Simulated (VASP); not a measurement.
A run of VASP 6.6.1 is set up as follows.

Contents of INCAR:

```
SYSTEM = HgTe
  PREC = Accurate
  ENCUT = 600
  EDIFF = 1E-6
  ISMEAR = -1
  SIGMA = 0.15
  LREAL = .False.
  LASPH = .True.
  NELM = 60
  ALGO = Normal
  ISIF = 3
  LWAVE = .False.
  LCHARG = .False.
  GGA = PS
  IBRION = 2
  NSW = 80
  EDIFFG = -0.001
  PSTRESS = 500.0
```

KPOINTS

```
regular mesh
0
Gamma
  12 12 12
  0 0 0
```

Contents of POSCAR:

```
HgTe
1.0
    0.0000000000      3.2552270052      3.2552270052
    3.2552270052      0.0000000000      3.2552270052
    3.2552270052      3.2552270052      0.0000000000
Hg Te
1 1
Direct
    0.0000000000      0.0000000000      0.0000000000
    0.7500000000      0.7500000000      0.7500000000
```

Potentials or basis: VASP PAW PBE potentials, release 64 (Hg, Te).

Run with:

```sh
$ cat potpaw_PBE.64/Hg/POTCAR potpaw_PBE.64/Te/POTCAR > POTCAR
$ mpirun -np 1 vasp_std > vasp.out
```

(1) Estimate the relaxed volume.

(2) Predict the band gap on the k mesh.

Answers

(1) 22.90 Å³/atom.

(2) 0.21 eV.

Caveat: the cell is relaxed towards a set pressure, so the run minimises the enthalpy, not the energy; the volume moved by over 15 % at a fixed basis, so the end points are rough; the PAW data sets were made with another functional, which shifts forces and pressure a little; spin-orbit coupling is left out, which moves the levels of the heavy elements.

Run time: the PBEsol cell relaxation behind this (2 atoms in its input) took 6.9 min of wall time on one MPI rank of AMD EPYC 9R45 (Zen 5). The host was shared, so the time is rough.
